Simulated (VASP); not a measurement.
Runs of VASP 6.6.1 on Cs. The structure is that of space group C2/m (No. 12), or close to it. The cells are those of the table. 

```csv
level,cell,k mesh,smearing,gap on the mesh (eV),pressure (GPa)
PBE,"a = 5.489, b = 5.489, c = 5.307 Å, angles 106.7, 106.7, 110.3°, 1 atom","2 × 2 × 2, shifted",gaussian 0.1 eV,none,(a)
PBE,"a = 5.285, b = 5.285, c = 5.110 Å, angles 106.7, 106.7, 110.3°, 1 atom",2 × 2 × 2,tetrahedron,none,-0.5
PBEsol,"a = 5.285, b = 5.285, c = 5.110 Å, angles 106.7, 106.7, 110.3°, 1 atom",4 × 4 × 4,gaussian 0.1 eV,none,-0.1
PBEsol,"a = 5.285, b = 5.285, c = 5.110 Å, angles 106.7, 106.7, 110.3°, 1 atom",2 × 2 × 2,gaussian 0.1 eV,none,-0.5
PBE,"a = 5.285, b = 5.285, c = 5.110 Å, angles 106.7, 106.7, 110.3°, 1 atom",2 × 2 × 2,gaussian 0.1 eV,none,-0.4
```

Alike in all rows: task single point; potentials or basis VASP PAW PBE potentials, release 64 (Cs_sv); no spin polarisation; cutoff (eV) 500.

Problem. Fill in the values left out.

Solution. (a) 0.0.

Caveats: some runs use coarse meshes; spin-orbit coupling is left out, which moves the levels of the heavy elements; the PAW data sets were made with another functional, which shifts forces and pressure a little (at least some runs); tetrahedron occupations give inexact forces and stress in metals (at least some runs).

A k mesh can miss the band edges, and the runs leave out spin-orbit coupling on Cs.

A gap of «none» marks levels without a gap at the run's occupations.

Wall times: PBE single point (3 runs), 3.5 to 5.1 s each; PBEsol single point (2 runs), 3.6 to 9.4 s each. They ran on one MPI rank of AMD EPYC 9R45 (Zen 5). Launch command: `mpirun -np 1 vasp_std > vasp.out`. This isn't a like-for-like benchmark. The hosts were shared with other jobs, which can slow a run.
